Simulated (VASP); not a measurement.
Here is a VASP 6.6.1 calculation.

INCAR

```
PREC     = Accurate       # precision mode
ENCUT    = 520            # plane-wave cutoff, eV
EDIFF    = 1E-6           # SCF threshold, eV
ISMEAR   = -1             # smearing method
SIGMA    = 0.1            # smearing width, eV
LREAL    = Auto         
LASPH    = True           # aspherical terms in the spheres
NELM     = 80             # most SCF steps
ALGO     = Normal         # electronic algorithm
ISIF     = 2              # what is computed and relaxed
LWAVE    = False          # write WAVECAR
LCHARG   = True           # write CHGCAR
GGA      = PE             # functional
LELF     = True           # ELF
LVHAR    = True         
NBANDS   = 30             # bands
```

The input KPOINTS:

```
Automatic mesh
0
Gamma
  4 4 3
```

POSCAR

```
Be16H
1.0
   -2.2900000000     -3.9663960000      0.0000000000
    3.4350000000     -1.9831980000      0.0000000000
    0.0000000000      0.0000000000      7.1768600000
Be H
16 1
Direct
    0.7594591020      0.5052871451     -0.0140730069
    0.4948932030      0.3018647554      0.2530772511
    0.7402386920      0.5144822721      0.5237248602
    0.4888043810      0.3456075786      0.7685951795
    0.5066439637      0.0069329482      0.0003344081
    0.2233104141      0.8653510475      0.2597096780
    0.4639532421      0.0269149707      0.5124525210
    0.2240265429      0.8692636924      0.7293300970
    0.2200429014      0.5194754714      0.0008360202
   -0.0227383334      0.3350594517      0.2503880527
    0.2423197696      0.5393631070      0.5122713833
    0.0056980353      0.3448467251      0.7476110723
   -0.0153348138     -0.0138039952     -0.0164417308
    0.7561707559      0.8636189319      0.2443687072
   -0.0265251902      0.0100894657      0.4991458660
    0.7382741931      0.8230707139      0.7449915423
    0.4991637516      0.6636346408      0.3677513564
```

Potentials or basis: VASP PAW PBE potentials, release 64 (Be, H).

Launch:

```bash
$ cat potpaw_PBE.64/Be/POTCAR potpaw_PBE.64/H/POTCAR > POTCAR
$ mpirun -np 1 vasp_std > vasp.out
```

Task: Predict the band gap on the k mesh.

Result: Zero (an odd number of electrons rules out a gap without spin polarisation).

Task: Estimate the largest force.

Result: 1.918 eV/Å.

Task: Predict the pressure.

Result: 2.3 GPa.

Forces in eV/Å, atoms in the order of the input:
```
Be   0.308  0.739  1.069
Be   1.332 -0.423  0.015
Be  -0.371  0.272 -1.358
Be   0.070  0.003 -0.782
Be   0.099  0.781 -0.208
Be  -0.492 -0.073 -0.908
Be  -0.245 -0.760 -0.331
Be  -0.683 -0.001  1.793
Be  -0.745 -0.683  0.174
Be   0.102 -0.579 -0.067
Be  -0.652  0.686 -0.557
Be   0.135  0.451  0.253
Be   0.655 -0.811  0.453
Be  -0.564  0.752  0.002
Be   0.287 -0.223 -0.066
Be   0.904 -0.259  0.338
H   -0.140  0.126  0.180
```

Caveat: the k points lie up to 0.40 Å⁻¹ apart, too coarse for converged energies and pressures of a metal.

Run time: the PBE single point behind this (17 atoms in its input) took 90 s of wall time on one MPI rank of Intel Xeon 6975P-C (Granite Rapids). The host was shared with other jobs, which can slow a run.
